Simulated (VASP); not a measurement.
# HfO2 (Fm-3m) in VASP: notebook, part 2 of 2

VASP 6.6.1.

## Step 3: Single point, PBE

This run uses another cell than the first one, of 10.78 Å³/atom.

File INCAR:

```
SYSTEM = HfO2
  PREC = Accurate
  ENCUT = 600
  EDIFF = 1E-6
  ISMEAR = 0
  SIGMA = 0.01
  LREAL = .FALSE.
  LASPH = .TRUE.
  NELM = 120
  ALGO = Normal
  ISIF = 2
  LWAVE = .FALSE.
  LCHARG = .TRUE.
  GGA = PE
  LELF = .TRUE.
  LVHAR = .TRUE.
  NBANDS = 18
  GGA_COMPAT = .FALSE.
```

File KPOINTS:

```
Automatic mesh
0
G
  6 6 6
  0 0 0
```

File POSCAR:

```
HfO2
1.0
    0.0000000000      2.5290276522      2.5290276522
    2.5290276522      0.0000000000      2.5290276522
    2.5290276522      2.5290276522      0.0000000000
Hf O
1 2
Direct
    0.0000000000      0.0000000000      0.0000000000
    0.2500000000      0.2500000000      0.2500000000
    0.7500000000      0.7500000000      0.7500000000
```

Potentials or basis: VASP PAW PBE potentials, release 64 (Hf_pv, O).

The run is started by

```
> cat potpaw_PBE.64/Hf_pv/POTCAR potpaw_PBE.64/O/POTCAR > POTCAR
> mpirun -np 1 vasp_std > vasp.out
```

OUTCAR:

```text
SYSTEM = HfO2
   PREC = Accurate
   ENCUT = 600
   EDIFF = 1E-6
   ISMEAR = 0
   LREAL = .FALSE.
   LASPH = .TRUE.
   NELM = 120
   ISIF = 2
   GGA = PE

 ion  position               nearest neighbor table
   1  0.000  0.000  0.000-   3 2.19   3 2.19   3 2.19   2 2.19   3 2.19   2 2.19   2 2.19   2 2.19

   2  0.250  0.250  0.250-   1 2.19   1 2.19   1 2.19   1 2.19
   3  0.750  0.750  0.750-   1 2.19   1 2.19   1 2.19   1 2.19

  LATTYP: Found a face centered cubic cell.
 ALAT       =     5.0580553044

[... 518 lines left out ...]

  FORCE on cell =-STRESS in cart. coord.  units (eV):
  Direction    XX          YY          ZZ          XY          YZ          ZX
  --------------------------------------------------------------------------------------
  -------------------------------------------------------------------------------------
  Total        0.3917238      0.3917238      0.3917238      0.0000000     -0.0000000      0.0000000
  in kB       19.3999156     19.3999156     19.3999156      0.0000000     -0.0000000      0.0000000
  external PRESSURE =      19.3999156 kB  Pullay stress =       0.0000000 kB

 VOLUME and BASIS-vectors are now :
 -----------------------------------------------------------------------------
  energy-cutoff  :      600.00
  volume of cell :       32.35
      direct lattice vectors                 reciprocal lattice vectors
     0.000000000  2.529027652  2.529027652    -0.197704442  0.197704442  0.197704442
     2.529027652  0.000000000  2.529027652     0.197704442 -0.197704442  0.197704442
     2.529027652  2.529027652  0.000000000     0.197704442  0.197704442 -0.197704442

 POSITION                                       TOTAL-FORCE (eV/Angst)
 -----------------------------------------------------------------------------------
      0.00000      0.00000      0.00000        -0.000000     -0.000000     -0.000000
      1.26451      1.26451      1.26451         0.000000      0.000000      0.000000
      3.79354      3.79354      3.79354         0.000000     -0.000000     -0.000000
 -----------------------------------------------------------------------------------
    total drift:                                0.000000     -0.000000      0.000000

  FREE ENERGIE OF THE ION-ELECTRON SYSTEM (eV)
  ---------------------------------------------------
  free  energy   TOTEN  =       -30.2513899136 eV

  energy  without entropy=      -30.2513899136  energy(sigma->0) =      -30.25138991
```

OSZICAR:

```text
N       E                     dE             d eps       ncg     rms          rms(c)
DAV:   1     0.106893825250E+03    0.10689E+03   -0.13586E+04   576   0.134E+03
DAV:   2    -0.311703392291E+02   -0.13806E+03   -0.13464E+03   750   0.311E+02
DAV:   3    -0.359836680069E+02   -0.48133E+01   -0.47971E+01   680   0.515E+01
DAV:   4    -0.360119826517E+02   -0.28315E-01   -0.28308E-01   688   0.435E+00
DAV:   5    -0.360121706099E+02   -0.18796E-03   -0.18796E-03   642   0.339E-01    0.486E+01
DAV:   6    -0.303809391445E+02    0.56312E+01   -0.20081E+01   588   0.324E+01    0.421E+01
DAV:   7    -0.302875465922E+02    0.93393E-01   -0.64789E-01   668   0.673E+00    0.293E+01
DAV:   8    -0.302723662534E+02    0.15180E-01   -0.27867E-01   628   0.488E+00    0.951E+00
DAV:   9    -0.302511409356E+02    0.21225E-01   -0.64592E-02   608   0.215E+00    0.266E+00
DAV:  10    -0.302513355210E+02   -0.19459E-03   -0.32352E-03   640   0.436E-01    0.170E-01
DAV:  11    -0.302513771616E+02   -0.41641E-04   -0.16865E-04   660   0.113E-01    0.213E-01
DAV:  12    -0.302513890537E+02   -0.11892E-04   -0.37124E-05   636   0.410E-02    0.147E-02
DAV:  13    -0.302513899136E+02   -0.85990E-06   -0.13991E-06   628   0.907E-03
   1 F= -.30251390E+02 E0= -.30251390E+02  d E =-.549546E-46
```

stdout:

```text
POSCAR found type information on POSCAR HfO
 POSCAR found :  2 types and       3 ions
 scaLAPACK will be used
 LDA part: xc-table for (Slater+PW92), standard interpolation
 POSCAR, INCAR and KPOINTS ok, starting setup
 FFT: planning ... GRIDC
 FFT: planning ... GRID_SOFT
 FFT: planning ... GRID
 WAVECAR not read
 entering main loop
```

Wall time 31 s (1 thread of Intel Xeon (Emerald Rapids), shared host); peak memory 0.17 GiB.

What came out:

| Property | Result |
| --- | --- |
| Free energy | -30.2514 eV |
| Pressure | 1.9 GPa |
| Band gap on the k mesh | 3.82 eV |

Caveat: spin-orbit coupling is left out, which moves the levels of the heavy elements.

## Step 4: Single point, PBE

This run uses another cell than the first one, of 10.95 Å³/atom.

File INCAR:

```
  ALGO = Normal
  EDIFF = 1E-6
  ENCUT = 600
  GGA = PE
  GGA_COMPAT = F
  ISIF = 2
  ISMEAR = 0
  LASPH = T
  LCHARG = F
  LREAL = F
  LWAVE = F
  NBANDS = 18
  NELM = 120
  PREC = Accurate
  SIGMA = 0.01
```

File KPOINTS:

```
k-points
0
Gamma
  6 6 6
```

File POSCAR:

```
HfO2
1.0
    0.0000000000      2.5418753289      2.5418753289
    2.5418753289      0.0000000000      2.5418753289
    2.5418753289      2.5418753289      0.0000000000
Hf O
1 2
Direct
    0.0000000000      0.0000000000      0.0000000000
    0.2500000000      0.2500000000      0.2500000000
    0.7500000000      0.7500000000      0.7500000000
```

The run is started by

```
> cat potpaw_PBE.64/Hf_pv/POTCAR potpaw_PBE.64/O/POTCAR > POTCAR
> mpirun -np 1 vasp_std > vasp.out
```

Wall time 11 s (1 thread of Intel Xeon 8481C, shared host); peak memory 0.17 GiB.

Results (log left out):

```
Free energy            : -30.2527 eV
Pressure               : -1.9 GPa
Band gap on the k mesh : 3.78 eV
```

Levels at points of the mesh, in eV from the valence-band top:
| k point | band 7 | band 8 | band 9 | band 10 | band 11 | band 12 | band 13 | band 14 | band 15 | band 16 |
| --- | --- | --- | --- | --- | --- | --- | --- | --- | --- | --- |
| (0.00, 0.00, 0.00) | -5.29 | -5.29 | -0.60 | -0.60 | -0.60 | 3.86 | 3.86 | 5.77 | 10.32 | 10.32 |
| (0.50, 0.00, 0.00) | -4.26 | -3.03 | -2.71 | -1.82 | -1.82 | 4.58 | 4.58 | 6.91 | 9.04 | 9.29 |
| (0.50, 0.50, 0.00) | -3.44 | -3.44 | -1.51 | -1.51 | 0.00 | 3.78 | 5.46 | 6.56 | 8.09 | 8.09 |

Caveat: spin-orbit coupling is left out, which moves the levels of the heavy elements.

## Step 5: Relaxation of cell and atoms, PBE

This run uses another cell than the first one, of 11.15 Å³/atom.

File INCAR:

```
SYSTEM = HfO2
PREC     = Accurate       ! precision mode
ENCUT    = 600            ! plane-wave cutoff, eV
EDIFF    = 1E-7           ! SCF threshold, eV
ISMEAR   = 0              ! smearing method
SIGMA    = 0.01           ! smearing width, eV
LREAL    = .False.        ! projectors in reciprocal space
LASPH    = .True.         ! aspherical terms in the spheres
NELM     = 120            ! most SCF steps
ALGO     = Normal         ! electronic algorithm
ISIF     = 3              ! what is computed and relaxed
LWAVE    = .False.        ! write WAVECAR
LCHARG   = .False.        ! write CHGCAR
GGA      = PE             ! functional
IBRION   = 2              ! ionic algorithm
NSW      = 60             ! ionic steps
EDIFFG   = -0.01          ! ionic threshold
GGA_COMPAT= .False.      
NELMIN   = 4
```

File KPOINTS:

```
Automatic mesh
0
Gamma
  6 6 6
  0 0 0
```

File POSCAR:

```
HfO2
1.0
    0.0000000000      2.5575000000      2.5575000000
    2.5575000000      0.0000000000      2.5575000000
    2.5575000000      2.5575000000      0.0000000000
Hf O
1 2
Direct
    0.0000000000      0.0000000000      0.0000000000
    0.2500000000      0.2500000000      0.2500000000
    0.7500000000      0.7500000000      0.7500000000
```

The run is started by

```
> cat potpaw_PBE.64/Hf_pv/POTCAR potpaw_PBE.64/O/POTCAR > POTCAR
> mpirun -np 1 vasp_std > vasp.out
```

Run time: 55 s. Hardware: 1 thread of Intel Xeon 8481C, shared host; peak memory 0.18 GiB.

The run converged. Its results:

- Free energy: -30.2561 eV
- Relaxed volume: 10.87 Å³/atom
- Relaxed cell: a = 3.586 Å, b = 3.586 Å, c = 3.586 Å, α = 60.00°, β = 60.00°, γ = 60.00°
- Space group after relaxing (to 0.1 Å): Fm-3m (No. 225)
- Energy gained by relaxing: 5.7 meV/atom
- Ionic steps: 3
- Pressure after relaxing: 0.0 GPa
- Band gap on the k mesh: 3.80 eV

The path:
```csv
step,energy change (eV),largest force (eV/Å),pressure (GPa),volume (Å³)
1,0.0000,0.0000,-6.24,33.46
2,0.0194,0.0000,10.19,31.40
3,-0.0172,0.0000,-0.05,32.60
```

Final structure:
```
CELL_PARAMETERS angstrom
0.00000 2.53545 2.53545
2.53545 0.00000 2.53545
2.53545 2.53545 0.00000
ATOMIC_POSITIONS crystal
Hf 0.00000 0.00000 0.00000
O 0.25000 0.25000 0.25000
O 0.75000 0.75000 0.75000
```

Levels at points of the mesh, in eV from the valence-band top:
```tsv
k point	band 9	band 10	band 11	band 12	band 13	band 14
(0.00, 0.00, 0.00)	-0.61	-0.61	-0.61	3.88	3.88	5.83
(0.50, 0.00, 0.00)	-2.73	-1.83	-1.83	4.61	4.61	6.98
(0.50, 0.50, 0.00)	-1.53	-1.53	0.00	3.80	5.50	6.63
```

Caveat: spin-orbit coupling is left out, which moves the levels of the heavy elements.

## Step 6: Overview

| task | cell | gap on the mesh (eV) | pressure (GPa) |
| --- | --- | --- | --- |
| single point | a = 3.568 Å, angles 60.0°, 3 atoms | 3.84 | 3.9 |
| single point | a = 3.577 Å, angles 60.0°, 3 atoms | 3.82 | 1.9 |
| single point | a = 3.595 Å, angles 60.0°, 3 atoms | 3.78 | -1.9 |
| relaxation of cell and atoms | relaxed from a = 3.617 Å, angles 60.0°, 3 atoms | 3.80 | 0.0 |

Alike in all rows: level PBE; potentials or basis VASP PAW PBE potentials, release 64 (Hf_pv, O); no spin polarisation; k mesh 6 × 6 × 6; cutoff (eV) 600; smearing gaussian 0.01 eV.

Caveats: spin-orbit coupling is left out, which moves the levels of the heavy elements; the cell stands under pressure (at least some runs).

Total energies depend on the potentials used, so only differences within one code and one set of settings carry meaning.
